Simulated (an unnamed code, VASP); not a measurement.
## Pd in VASP and in the unnamed code

Contents of INCAR:

```
PREC = Accurate ; ENCUT = 500
EDIFF = 1E-6 ; ISMEAR = -1
SIGMA = 0.05 ; LREAL = False
LASPH = True ; NELM = 200
ALGO = Normal ; ISIF = 2
LWAVE = False ; LCHARG = False
ISPIN = 2 ; MAGMOM = 0.35 0.35 0.354 0.354
LORBIT = 11 ; LMAXMIX = 4
GGA = PE ; NBANDS = 32
GGA_COMPAT = False
```

The input KPOINTS:

```
Automatic mesh
0
Gamma
  15 15 4
```

File POSCAR:

```
Pd
1.0
    2.8858172324      0.0000000000      0.0000000000
   -1.4429086162      2.4991910339      0.0000000000
    0.0000000000      0.0000000000      9.5440662858
Pd
4
Direct
    0.0000000000      1.0000000000      1.0000000000
    0.0000000000      1.0000000000      0.5000000000
    0.3333333333      0.6666666667      0.2500000000
    0.6666666667      0.3333333333      0.7500000000
```

Input for the unnamed code:

```yaml
crystal:
  lattice:
    - [2.8858172324, 0.0, 0.0]
    - [-1.4429086162, 2.4991910339, 0.0]
    - [0.0, 0.0, 9.5440662858]
  atoms:
    - { symbol: Pd, position: [0.0, 1.0, 1.0], spin: 0.35 }
    - { symbol: Pd, position: [0.0, 1.0, 0.5], spin: 0.35 }
    - { symbol: Pd, position: [0.3333333333, 0.6666666667, 0.25], spin: 0.354 }
    - { symbol: Pd, position: [0.6666666667, 0.3333333333, 0.75], spin: 0.354 }
hamiltonian:
  xc: pbe
  pseudopotentials:
    kind: paw
    paw:
      Pd: "pseudopotentials/Pd.paw"
basis:
  ecutwfc: 420
  fft_grid_basis: typed
kpoints:
  mp_grid: { grid: [15, 15, 4], shift: [0, 0, 0] }
magnetization:
  spin_polarized: true
scf:
  occupations: { method: fermi_dirac, width: 0.05 }
  lower_state_search: "off"
output:
  stress: true
```

Alike in both runs: task single point; functional PBE; k mesh 15 × 15 × 4; occupations fermi-dirac, width 0.05 eV; collinear spin.

```csv
,VASP,unnamed code
version,VASP 6.6.1,unnamed code
potentials or method,"VASP PAW PBE potentials, release 64 (Pd)","plane waves (420 eV) with PAW, scalar-relativistic"
plane-wave cutoff (eV),500,420
valence electrons in the cell,40,72
```

The unnamed code gave:

| Property | Result |
| --- | --- |
| pressure (GPa) | -13.6 |
| traceless stress, the component that is largest in VASP (GPa) | -0.21 |
| net moment per atom (μB) | 0.37 |
| size of the moment on the site where the two differ most (μB) | 0.39 |

Q: Which values does VASP return?

A: Pressure (GPa): -13.7; traceless stress, the component that is largest in VASP (GPa): -0.23; net moment per atom (μB): 0.37; size of the moment on the site where the two differ most (μB): 0.38.

Site moments also hang on the region over which each program counts them. The functional is the same, so the differences come from potentials, cutoffs and numerics. VASP's potentials hold 40 valence electrons a cell and the unnamed code's 72, so a difference there can come from the potentials and not from the codes.

Time and hardware:

- unnamed code: 41 s of wall time on 1 thread of an Intel Xeon Platinum 8259CL (Skylake/Cascade Lake), started by `dft run input.yaml --threads 1 --pin off --max-ram 3584MiB --backend cpu --events-out ev --progress --plain --runs-dir out`.

Each time is that of a single run on a shared host, so it is rough. A run may also have computed things that aren't shown. The unnamed code was a development build.
